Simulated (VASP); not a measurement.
# Os in VASP: relaxation of the atoms with PBEsol

Aim: the relaxation of the atoms of Os with PBEsol.

All numbers are computed with VASP 6.6.1; they aren't measurements. Logs are shortened: lines on timing, memory, paths and dates and some standing lists are left out, and cuts for length are marked.

## (1) The cell of the first run

The cell holds a slab with vacuum, 4 atoms: a = 2.701 Å, b = 2.701 Å, c = 22.730 Å, α = 90.00°, β = 90.00°, γ = 90.00°.

## (2) Relaxation of the atoms, PBEsol

INCAR reads:

```
PREC     = Accurate       # precision mode
ENCUT    = 520            # plane-wave cutoff, eV
EDIFF    = 1E-7           # SCF threshold, eV
ISMEAR   = 0              # smearing method
SIGMA    = 0.1            # smearing width, eV
LREAL    = F              # projectors in reciprocal space
LASPH    = T              # aspherical terms in the spheres
NELM     = 120            # most SCF steps
ALGO     = Normal         # electronic algorithm
ISIF     = 2              # what is computed and relaxed
LWAVE    = F              # write WAVECAR
LCHARG   = F              # write CHGCAR
LDIPOL   = T            
IDIPOL   = 3            
DIPOL    = 0.5 0.5 0.500
GGA      = PS             # functional
IBRION   = 2              # ionic algorithm
NSW      = 90             # ionic steps
EDIFFG   = -0.03          # ionic threshold
GGA_COMPAT= F            
NELMIN   = 4            
NELMDL   = -8
```

KPOINTS reads:

```
regular mesh
0
Gamma
  11 11 1
```

POSCAR reads:

```
Os
1.0
    2.7013757170      0.0000000000      0.0000000000
    0.0000000000      2.7013757170      0.0000000000
    0.0000000000      0.0000000000     22.7304832641
Os
4
Selective dynamics
Direct
    0.5000000000      0.5000000000      0.3739471749  F F F
    0.0000000000      0.0000000000      0.4579823916  F F F
    0.5000000000      0.5000000000      0.5420176084  T T T
    0.0000000000      0.0000000000      0.6260528251  T T T
```

Potentials or basis: VASP PAW PBE potentials, release 64 (Os).

The run is started by

```bash
$ cat potpaw_PBE.64/Os/POTCAR > POTCAR
$ mpirun -np 1 vasp_std > vasp.out
```

OUTCAR:

```text
PREC = Accurate
   ENCUT = 520
   EDIFF = 1E-7
   ISMEAR = 0
   LREAL = F
   LASPH = T
   NELM = 120
   ISIF = 2
   GGA = PS
   IBRION = 2
   NSW = 90
   EDIFFG = -0.03
   NELMIN = 4
   NELMDL = -8

 ion  position               nearest neighbor table
   1  0.500  0.500  0.374-   2 2.70   2 2.70   2 2.70   2 2.70
   2  0.000  0.000  0.458-   1 2.70   1 2.70   1 2.70   1 2.70   3 2.70   3 2.70   3 2.70   3 2.70

   3  0.500  0.500  0.542-   4 2.70   4 2.70   4 2.70   4 2.70   2 2.70   2 2.70   2 2.70   2 2.70

   4  0.000  0.000  0.626-   3 2.70   3 2.70   3 2.70   3 2.70

  LATTYP: Found a simple tetragonal cell.
 ALAT       =     2.7013757170
 C/A-ratio  =     8.4144101544

  Lattice vectors:

 A1 = (   2.7013757170,   0.0000000000,   0.0000000000)
 A2 = (   0.0000000000,   2.7013757170,   0.0000000000)
 A3 = (   0.0000000000,   0.0000000000,  22.7304832641)

Analysis of symmetry for initial positions (statically):
=====================================================================
 Subroutine PRICEL returns:
 Original cell was already a primitive cell.

 Routine SETGRP: Setting up the symmetry group for a
 simple tetragonal supercell.

 Subroutine GETGRP returns: Found 16 space group operations
 (whereof  8 operations were pure point group operations)
 out of a pool of 16 trial point group operations.

The static configuration has the point symmetry C_4v.
 The point group associated with its full space group is D_4h.

Analysis of symmetry for dynamics (positions and initial velocities):
=====================================================================
 Subroutine PRICEL returns:
 Original cell was already a primitive cell.

 Routine SETGRP: Setting up the symmetry group for a
 simple tetragonal supercell.

 Subroutine GETGRP returns: Found 16 space group operations
 (whereof  8 operations were pure point group operations)
 out of a pool of 16 trial point group operations.

[... 145 lines left out ...]
   LRPA    =     F    only Hartree local field effects (RPA)
 conjugate gradient relaxation of ions
 non-spin polarized calculation
 Gauss-broadening in eV      SIGMA  =   0.10
  energy-cutoff  :      520.00
  volume of cell :      165.87
 maximum number of plane-waves:      4496
   NGX = 11   NGY = 11   NGZ = 85

--------------------------------------- Ionic step        1  -------------------------------------------

 number of electron      31.9999995 magnetization

 Free energy of the ion-electron system (eV)
  ---------------------------------------------------
  ext. energy  EPLUGINS =         0.00000000
  ---------------------------------------------------
  free energy    TOTEN  =       -44.61187095 eV

  energy without entropy =      -44.59251665  energy(sigma->0) =      -44.60219380

------------------------ aborting loop because EDIFF is reached ----------------------------------------

  FORCE on cell =-STRESS in cart. coord.  units (eV):
  Direction    XX          YY          ZZ          XY          YZ          ZX
  --------------------------------------------------------------------------------------
  -------------------------------------------------------------------------------------
  Total       -6.9152591     -6.9152591     -4.1679378      0.0000000      0.0000000      0.0000000
  in kB      -66.7944512    -66.7944512    -40.2580895      0.0000000      0.0000000      0.0000000
  external PRESSURE =     -57.9489973 kB  Pullay stress =       0.0000000 kB
[... 27 lines left out ...]
 number of electron      31.9999995 magnetization

------------------------ aborting loop because EDIFF is reached ----------------------------------------

 vacuum level on the upper side and lower side of the slab       (xc-potential included)        -0.017         0.000

  FORCE on cell =-STRESS in cart. coord.  units (eV):
  Direction    XX          YY          ZZ          XY          YZ          ZX
  --------------------------------------------------------------------------------------
  -------------------------------------------------------------------------------------
  Total       -5.3068479     -5.3068479     -3.6280339      0.0000000     -0.0000000      0.0000000
  in kB      -51.2588158    -51.2588158    -35.0431605      0.0000000     -0.0000000      0.0000000
  external PRESSURE =     -45.8535974 kB  Pullay stress =       0.0000000 kB
[... 171 lines left out ...]
  FREE ENERGIE OF THE ION-ELECTRON SYSTEM (eV)
  ---------------------------------------------------
  free  energy   TOTEN  =       -44.7006119854 eV

  energy  without entropy=      -44.6843307019  energy(sigma->0) =      -44.69247134

 dipolmoment           0.000000      0.000000      0.000466 electrons x Angstroem

--------------------------------------- Ionic step        7  -------------------------------------------

 number of electron      31.9999995 magnetization

 dipolmoment           0.000000      0.000000     -0.000438 electrons x Angstroem

 Free energy of the ion-electron system (eV)
  ---------------------------------------------------
  ext. energy  EPLUGINS =         0.00000000
  ---------------------------------------------------
  free energy    TOTEN  =       -44.70066435 eV

  energy without entropy =      -44.68447250  energy(sigma->0) =      -44.69256842

 E-fermi :  -0.3853     XC(G=0):  -5.7037

 val. band max:       -0.4155338076   @ k =   0.3636   0.3636   0.0000
 cond. band min:      -0.3663515933   @ k =   0.4545   0.4545   0.0000
 fundamental gap:      0.0491822143
 Fermi energy:        -0.3853066786

 k-point     1 :       0.0000    0.0000    0.0000
  band No.  band energies     occupation
      1     -10.6043      2.00000
      2      -8.7278      2.00000
      3      -7.6652      2.00000
      4      -7.1351      2.00000
      5      -7.1292      2.00000
      6      -6.1146      2.00000
[... 472 lines left out ...]
     19       2.7114      0.00000
     20       2.9075      0.00000

------------------------ aborting loop because EDIFF is reached ----------------------------------------

 vacuum level on the upper side and lower side of the slab       (xc-potential included)        -0.015        -0.003

  FORCE on cell =-STRESS in cart. coord.  units (eV):
  Direction    XX          YY          ZZ          XY          YZ          ZX
  --------------------------------------------------------------------------------------
  -------------------------------------------------------------------------------------
  Total       -5.0360330     -5.0360330     -3.0732478      0.0000000     -0.0000000      0.0000000
  in kB      -48.6430167    -48.6430167    -29.6844842      0.0000000     -0.0000000      0.0000000
  external PRESSURE =     -42.3235058 kB  Pullay stress =       0.0000000 kB
[... 19 lines left out ...]
  FREE ENERGIE OF THE ION-ELECTRON SYSTEM (eV)
  ---------------------------------------------------
  free  energy   TOTEN  =       -44.7006643463 eV

  energy  without entropy=      -44.6844724977  energy(sigma->0) =      -44.69256842

 reached required accuracy - stopping structural energy minimisation

 vacuum level on the upper side and lower side of the slab         4.951         4.962
```

OSZICAR:

```text
N       E                     dE             d eps       ncg     rms          rms(c)
DAV:   1     0.235221286599E+03    0.23522E+03   -0.12849E+04   840   0.132E+03
DAV:   2    -0.228104707679E+02   -0.25803E+03   -0.24559E+03  1132   0.404E+02
DAV:   3    -0.459246499869E+02   -0.23114E+02   -0.21403E+02  1064   0.102E+02
DAV:   4    -0.475036197132E+02   -0.15790E+01   -0.15078E+01  1288   0.239E+01
[... 103 lines left out ...]
DAV:   5    -0.447006690933E+02    0.87066E-05   -0.65677E-05  1372   0.634E-02    0.328E-02
DAV:   6    -0.447006724486E+02   -0.33554E-05   -0.55715E-05  1428   0.561E-02    0.232E-02
DAV:   7    -0.447006660222E+02    0.64265E-05   -0.59231E-05  1412   0.625E-02    0.951E-03
DAV:   8    -0.447006643992E+02    0.16229E-05   -0.11366E-05  1532   0.274E-02    0.369E-03
DAV:   9    -0.447006643463E+02    0.52929E-07   -0.70183E-07  1028   0.795E-03
   7 F= -.44700664E+02 E0= -.44692568E+02  d E =-.112103E-02
```

Wall time 15 min (1 thread of Oxide Virtual Turin-like, shared host); peak memory 0.25 GiB.

What came out:

- Free energy: -44.7007 eV
- Energy gained by relaxing: 22.2 meV/atom
- Ionic steps: 7
- Band gap on the k mesh: zero (bands 16 and 17 overlap by 2.10 eV)

The path:
| step | energy change (eV) | largest force on free atoms (eV/Å) | pressure (GPa) |
| --- | --- | --- | --- |
| 1 | 0.0000 | 1.4262 | -5.79 |
| 2 | -0.0875 | 0.1425 | -4.59 |
| 3 | -0.0877 | 0.0808 | -4.50 |
| 4 | -0.0877 | 0.1056 | -4.54 |
| 5 | -0.0882 | 0.0809 | -4.46 |
| 6 | -0.0887 | 0.0315 | -4.30 |
| 7 | -0.0888 | 0.0156 | -4.23 |

Final structure:
```yaml
crystal:
  lattice:
    - [2.70138, 0.00000, 0.00000]
    - [0.00000, 2.70138, 0.00000]
    - [0.00000, 0.00000, 22.73048]
  atoms:
    - { symbol: Os, position: [0.50000, 0.50000, 0.37395] }
    - { symbol: Os, position: [0.00000, 0.00000, 0.45798] }
    - { symbol: Os, position: [0.50000, 0.50000, 0.54462] }
    - { symbol: Os, position: [0.00000, 0.00000, 0.62273] }
```

Levels at points of the mesh, in eV from the Fermi level:
| k point | band 14 | band 15 | band 16 | band 17 | band 18 | band 19 |
| --- | --- | --- | --- | --- | --- | --- |
| (0.00, 0.00, 0.00) | -1.31 | -0.53 | 0.14 | 0.22 | 0.84 | 0.84 |

Caveat: the PAW data sets were made with another functional, which shifts forces and pressure a little; spin-orbit coupling is left out, which moves the levels of the heavy elements.

The gap in the log of VASP goes by the Fermi energy; the results here count the filled bands.